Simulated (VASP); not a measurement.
# Mo (Im-3m) in VASP: single point with PBE

Aim: the single point of Mo with PBE.

Program: VASP 6.6.1. These are calculated values, not measurements. Logs are shortened: lines on timing, memory, paths and dates and some standing lists are left out, and cuts for length are marked.

## 1. The cell of the first run

The structure is cubic, space group Im-3m (No. 229). The conventional cell has a = 3.147 Å, b = 3.147 Å, c = 3.147 Å, α = 90.00°, β = 90.00°, γ = 90.00°. Mo (site symmetry m-3m) has 14 Mo at 2.73 to 3.15 Å within 3.6 Å.

## 2. Single point, PBE

The input, INCAR:

```
SYSTEM = Mo
  PREC = Accurate
  ENCUT = 500
  EDIFF = 1E-6
  ISMEAR = 0
  SIGMA = 0.1
  LREAL = .False.
  LASPH = .True.
  NELM = 120
  ALGO = Normal
  ISIF = 2
  LWAVE = .False.
  LCHARG = .False.
  GGA = PE
  NBANDS = 13
  GGA_COMPAT = .False.
```

The input, KPOINTS:

```
regular mesh
0
Gamma
  18 18 18
  0 0 0
```

The input, POSCAR:

```
Mo
1.0
   -1.5734150000      1.5734150000      1.5734150000
    1.5734150000     -1.5734150000      1.5734150000
    1.5734150000      1.5734150000     -1.5734150000
Mo
1
Direct
    0.0000000000      0.0000000000      0.0000000000
```

Potentials or basis: VASP PAW PBE potentials, release 64 (Mo_sv).

Command:

```
> cat potpaw_PBE.64/Mo_sv/POTCAR > POTCAR
> mpirun -np 1 vasp_std > vasp.out
```

OUTCAR:

```text
SYSTEM = Mo
   PREC = Accurate
   ENCUT = 500
   EDIFF = 1E-6
   ISMEAR = 0
   LREAL = .False.
   LASPH = .True.
   NELM = 120
   ISIF = 2
   GGA = PE

 ion  position               nearest neighbor table
   1  0.000  0.000  0.000-

  LATTYP: Found a body centered cubic cell.
 ALAT       =     3.1468300000

  Lattice vectors:

 A1 = (  -1.5734150000,   1.5734150000,   1.5734150000)
 A2 = (   1.5734150000,  -1.5734150000,   1.5734150000)
 A3 = (   1.5734150000,   1.5734150000,  -1.5734150000)

Analysis of symmetry for initial positions (statically):
=====================================================================
 Subroutine PRICEL returns:
 Original cell was already a primitive cell.

 Routine SETGRP: Setting up the symmetry group for a
 body centered cubic supercell.

 Subroutine GETGRP returns: Found 48 space group operations
 (whereof 48 operations were pure point group operations)
 out of a pool of 48 trial point group operations.

The static configuration has the point symmetry O_h .

Analysis of symmetry for dynamics (positions and initial velocities):
=====================================================================
 Subroutine PRICEL returns:
 Original cell was already a primitive cell.

 Routine SETGRP: Setting up the symmetry group for a
 body centered cubic supercell.

 Subroutine GETGRP returns: Found 48 space group operations
 (whereof 48 operations were pure point group operations)
 out of a pool of 48 trial point group operations.

The dynamic configuration has the point symmetry O_h .

 Subroutine INISYM returns: Found 48 space group operations
 (whereof 48 operations are pure point group operations),
 and found     1 'primitive' translations

----------------------------------------------------------------------------------------

                                     Primitive cell

  volume of cell :      15.5808

  direct lattice vectors                    reciprocal lattice vectors
    -1.573415000  1.573415000  1.573415000     0.000000000  0.317780115  0.317780115
     1.573415000 -1.573415000  1.573415000     0.317780115  0.000000000  0.317780115
     1.573415000  1.573415000 -1.573415000     0.317780115  0.317780115  0.000000000

  length of vectors
     2.725234721  2.725234721  2.725234721     0.449408949  0.449408949  0.449408949

  position of ions in fractional coordinates (direct lattice)
     0.000000000  0.000000000  0.000000000

  ion indices of the primitive-cell ions
   primitive index   ion index
                 1           1

----------------------------------------------------------------------------------------

 KPOINTS: regular mesh

Automatic generation of k-mesh.
 Grid dimensions read from file:
 generate k-points for:   18   18   18

 Generating k-lattice:

  Cartesian coordinates                     Fractional coordinates (reciprocal lattice)
     0.000000000  0.017654451  0.017654451     0.055555556  0.000000000  0.000000000
     0.017654451  0.000000000  0.017654451     0.000000000  0.055555556  0.000000000
     0.017654451  0.017654451  0.000000000     0.000000000  0.000000000  0.055555556

  Length of vectors
     0.024967164  0.024967164  0.024967164

  Shift w.r.t. Gamma in fractional coordinates (k-lattice)
     0.000000000  0.000000000  0.000000000

 Subroutine IBZKPT returns following result:
 ===========================================

 Found    195 irreducible k-points:

 Following reciprocal coordinates:
            Coordinates               Weight
  0.000000  0.000000  0.000000      1.000000
  0.055556  0.000000  0.000000     12.000000
  0.111111  0.000000  0.000000     12.000000
  0.166667  0.000000  0.000000     12.000000
  0.222222  0.000000  0.000000     12.000000
  0.277778  0.000000  0.000000     12.000000
[... 16 lines left out ...]
  0.333333  0.111111 -0.000000     48.000000
  0.388889  0.111111  0.000000     48.000000
 [... further k-points ...]
   k-points           NKPTS =    195   k-points in BZ     NKDIM =    195   number of bands    NBANDS=     13
   number of dos      NEDOS =    301   number of ions     NIONS =      1
   total plane-waves  NPLWV =   8000
   dimension x,y,z NGX =    20 NGY =   20 NGZ =   20
   dimension x,y,z NGXF=    40 NGYF=   40 NGZF=   40
   ions per type =               1
   NGX,Y,Z   is equivalent  to a cutoff of  12.20, 12.20, 12.20 a.u.
   NGXF,Y,Z  is equivalent  to a cutoff of  24.40, 24.40, 24.40 a.u.
 SYSTEM =  Mo
   PREC   = accura    normal or accurate (medium, high low for compatibility)
   ISTART =      0    job   : 0-new  1-cont  2-samecut
   ICHARG =      2    charge: 1-file 2-atom 10-const
   ISPIN  =      1    spin polarized calculation?
   LNONCOLLINEAR =      F non collinear calculations
   LSORBIT =      F    spin-orbit coupling
   LASPH  =      T    aspherical Exc in radial PAW
   ENCUT  =  500.0 eV  36.75 Ry    6.06 a.u.   4.97  4.97  4.97*2*pi/ulx,y,z
   NELM   =    120;   NELMIN=  2; NELMDL= -5     # of ELM steps
   EDIFF  = 0.1E-05   stopping-criterion for ELM
   LREAL  =      F    real-space projection
   EDIFFG = 0.1E-04   stopping-criterion for IOM
   NSW    =      0    number of steps for IOM
   IBRION =     -1    ionic relax: 0-MD 1-quasi-New 2-CG
   NFREE  =      0    steps in history (QN), initial steepest desc. (CG)
   ISIF   =      2    stress and relaxation
   ISYM   =      2    0-nonsym 1-usesym 2-fastsym
   POTIM  = 0.5000    time-step for ionic-motion
   TEBEG  =    0.0;   TEEND  =   0.0 temperature during run
   PSTRESS=    0.0 pullay stress
   NELECT =      14.0000    total number of electrons
   NUPDOWN=      -1.0000    fix difference up-down
   EMIN   =  10.00;   EMAX   =-10.00  energy-range for DOS
   EFERMI =   0.00;   METHOD = LEGACY
   ISMEAR =     0;   SIGMA  =   0.10  broadening in eV -4-tet -1-fermi 0-gaus
   EFERMI_NEDOS =   21; number of points for ismear=-14 and -15
   IALGO  =     38    algorithm
   IMIX   =      4    mixing-type and parameters
     AMIX     =   0.40;   BMIX     =  1.00
     AMIX_MAG =   1.60;   BMIX_MAG =  1.00
  volume/ion in A,a.u.               =      15.58       105.14
  Fermi-wavevector in a.u.,A,eV,Ry     =   1.579747  2.985289 33.954710  2.495601
  Thomas-Fermi vector in A             =   2.680079
   LORBIT       =      0    0 simple, 1 ext, 2 COOP (PROOUT), +10 PAW based schemes
   GGA     = PE    functional components
   LHFCALC =     F    Hartree Fock is set to
   AEXX    =    0.0000 exact exchange contribution
   IVDW    =     0    specifies the selected vdW correction
   LEPSILON=     F    determine dielectric tensor
   LRPA    =     F    only Hartree local field effects (RPA)
 non-spin polarized calculation
 Gauss-broadening in eV      SIGMA  =   0.10
  energy-cutoff  :      500.00
  volume of cell :       15.58
 maximum number of plane-waves:       410
   NGX =  9   NGY =  9   NGZ =  9

 number of electron      14.0000001 magnetization

 Free energy of the ion-electron system (eV)
  ---------------------------------------------------
  ext. energy  EPLUGINS =         0.00000000
  ---------------------------------------------------
  free energy    TOTEN  =       -10.93203646 eV

  energy without entropy =      -10.92954415  energy(sigma->0) =      -10.93079031

 E-fermi :  12.6669     XC(G=0): -13.4089

 val. band max:       12.6665698363   @ k =  -0.3889   0.4444   0.2778
 cond. band min:      12.7224898016   @ k =  -0.3333   0.3889   0.2778
 fundamental gap:      0.0559199654
 Fermi energy:        12.6669050045

 k-point     1 :       0.0000    0.0000    0.0000
  band No.  band energies     occupation
      1     -48.6351      2.00000
      2     -21.8939      2.00000
      3     -21.8939      2.00000
      4     -21.8939      2.00000
      5       5.3995      2.00000
      6      11.2758      2.00000
      7      11.2758      2.00000
      8      11.2758      2.00000
      9      14.3138      0.00000
     10      14.3138      0.00000
     11      27.4832      0.00000
     12      27.4832      0.00000
     13      27.4832      0.00000

 k-point     2 :       0.0556    0.0000    0.0000
  band No.  band energies     occupation
      1     -48.6272      2.00000
      2     -21.9396      2.00000
      3     -21.9080      2.00000
      4     -21.8942      2.00000
      5       5.5373      2.00000
      6      11.1978      2.00000
      7      11.2634      2.00000
      8      11.4047      2.00000
      9      14.1970      0.00000
     10      14.3157      0.00000
     11      27.5877      0.00000
     12      27.7151      0.00000
     13      27.7583      0.00000

 k-point     3 :       0.1111    0.0000    0.0000
  band No.  band energies     occupation
      1     -48.6044      2.00000
      2     -22.0701      2.00000
      3     -21.9483      2.00000
      4     -21.8952      2.00000
      5       5.9303      2.00000
      6      10.9810      2.00000
      7      11.2086      2.00000
      8      11.7859      2.00000
      9      13.9397      0.00000
     10      14.3264      0.00000
     11      27.8380      0.00000
     12      28.3910      0.00000
     13      28.4428      0.00000
[... 305 lines left out ...]
 k-point    23 :       0.3333    0.1111   -0.0000
  band No.  band energies     occupation
      1     -48.3892      2.00000
      2     -23.1224      2.00000
      3     -22.3370      2.00000
      4     -21.9651      2.00000
      5       7.8563      2.00000
      6       9.5153      2.00000
      7      12.0290      2.00000
      8      14.0952      0.00000
      9      15.1075      0.00000
     10      17.1820      0.00000
     11      25.3463      0.00000
     12      26.1438      0.00000
     13      30.6165      0.00000

 k-point    24 :       0.3889    0.1111    0.0000
  band No.  band energies     occupation
      1     -48.3669      2.00000
      2     -23.2206      2.00000
      3     -22.3840      2.00000
      4     -21.9671      2.00000
      5       7.7179      2.00000
      6       9.3877      2.00000
      7      12.6622      1.05357
      8      14.2175      0.00000
      9      15.3611      0.00000
     10      18.0619      0.00000
     11      24.4062      0.00000
     12      25.4516      0.00000
     13      29.6971      0.00000

 [... further k-points ...]

------------------------ aborting loop because EDIFF is reached ----------------------------------------

  FORCE on cell =-STRESS in cart. coord.  units (eV):
  Direction    XX          YY          ZZ          XY          YZ          ZX
  --------------------------------------------------------------------------------------
  -------------------------------------------------------------------------------------
  Total        0.3910906      0.3910906      0.3910906      0.0000000      0.0000000     -0.0000000
  in kB       40.2159328     40.2159328     40.2159328      0.0000000      0.0000000     -0.0000000
  external PRESSURE =      40.2159328 kB  Pullay stress =       0.0000000 kB

 VOLUME and BASIS-vectors are now :
 -----------------------------------------------------------------------------
  energy-cutoff  :      500.00
  volume of cell :       15.58
      direct lattice vectors                 reciprocal lattice vectors
    -1.573415000  1.573415000  1.573415000     0.000000000  0.317780115  0.317780115
     1.573415000 -1.573415000  1.573415000     0.317780115  0.000000000  0.317780115
     1.573415000  1.573415000 -1.573415000     0.317780115  0.317780115  0.000000000

 POSITION                                       TOTAL-FORCE (eV/Angst)
 -----------------------------------------------------------------------------------
      0.00000      0.00000      0.00000         0.000000      0.000000     -0.000000
 -----------------------------------------------------------------------------------
    total drift:                                0.000000     -0.000000      0.000000

  FREE ENERGIE OF THE ION-ELECTRON SYSTEM (eV)
  ---------------------------------------------------
  free  energy   TOTEN  =       -10.9320364618 eV

  energy  without entropy=      -10.9295441542  energy(sigma->0) =      -10.93079031
```

It took 21 s on 1 thread of AMD EPYC (Zen 3), shared host; peak memory 0.12 GiB.

Results:

```
Free energy            : -10.9320 eV
Pressure               : 4.0 GPa
Band gap on the k mesh : zero (bands 7 and 8 overlap by 5.37 eV)
```

Levels at points of the mesh, in eV from the Fermi level:
```csv
k point,band 3,band 4,band 5,band 6,band 7,band 8,band 9,band 10,band 11,band 12
"(0.00, 0.00, 0.00)",-34.56,-34.56,-7.27,-1.39,-1.39,-1.39,1.65,1.65,14.82,14.82
"(0.50, 0.00, 0.00)",-35.01,-34.57,-5.36,-3.44,1.62,1.68,2.31,4.75,11.68,11.95
"(0.50, 0.50, 0.50)",-35.54,-35.54,-5.49,-5.49,3.98,3.98,3.98,9.07,9.07,9.07
```

Caveat: the cell stands under pressure.

The gap in the log of VASP goes by the Fermi energy; the results here count the filled bands.